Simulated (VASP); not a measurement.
Runs of VASP 6.6.1 on Ga3B2As. The structure is that of space group P6/mmm (No. 191), or close to it. The cells are those of the table. The cell was generated, and may not be a known phase.

```csv
task,cell,k mesh,cutoff (eV),gap on the mesh (eV),pressure (GPa),relaxed volume (Å³/atom)
relaxation of cell and atoms,"relaxed from a = 6.433, b = 6.433, c = 2.632 Å, angles 90.0, 90.0, 120.0°, 6 atoms",6 × 6 × 14,600,none,0.0,(a)
single point,"a = 5.970, b = 5.970, c = 3.006 Å, angles 90.0, 90.0, 120.0°, 6 atoms",6 × 6 × 4,520,none,(b),-
relaxation of cell and atoms,"relaxed from a = 5.970, b = 5.970, c = 3.006 Å, angles 90.0, 90.0, 120.0°, 6 atoms",3 × 3 × 6,600,none,0.0,15.73
single point,"a = 5.327, b = 5.327, c = 4.046 Å, angles 90.0, 90.0, 120.0°, 6 atoms",6 × 6 × 4,520,none,-4.9,-
relaxation of cell and atoms,"relaxed from a = 5.327, b = 5.327, c = 4.046 Å, angles 90.0, 90.0, 120.0°, 6 atoms",6 × 6 × 4,600,none,-0.1,15.49
single point,"a = 6.433, b = 6.433, c = 2.632 Å, angles 90.0, 90.0, 120.0°, 6 atoms",3 × 3 × 6,520,none,0.1,-
single point,"a = 6.288, b = 6.288, c = 2.724 Å, angles 90.0, 90.0, 120.0°, 6 atoms",6 × 6 × 14,520,none,0.1,-
```

Alike in all rows: level PBE; potentials or basis VASP PAW PBE potentials, release 64 (Ga_d, B, As); no spin polarisation; smearing gaussian 0.1 eV.

Estimate the missing entries.

(a) 15.56; (b) 0.2.

Caveats: some runs use coarse meshes; a cell axis changed by over 15 % at a fixed basis, so the end point is rough (at least some runs).

A k mesh can miss the band edges, and the runs leave out spin-orbit coupling on As, Ga.

A gap of «none» marks levels without a gap at the run's occupations.

Wall time of the runs with 6 atoms in the input: PBE single point (4 runs), 37 s to 2.3 min each; PBE cell relaxation (3 runs), 5.3 to 17 min each. They ran on one MPI rank of Intel Xeon Platinum 8488C (Sapphire Rapids). Launch command: `mpirun -np 1 vasp_std > vasp.out`. The times give a sense of scale, and aren't a controlled comparison. The hosts were shared, so the times are rough.
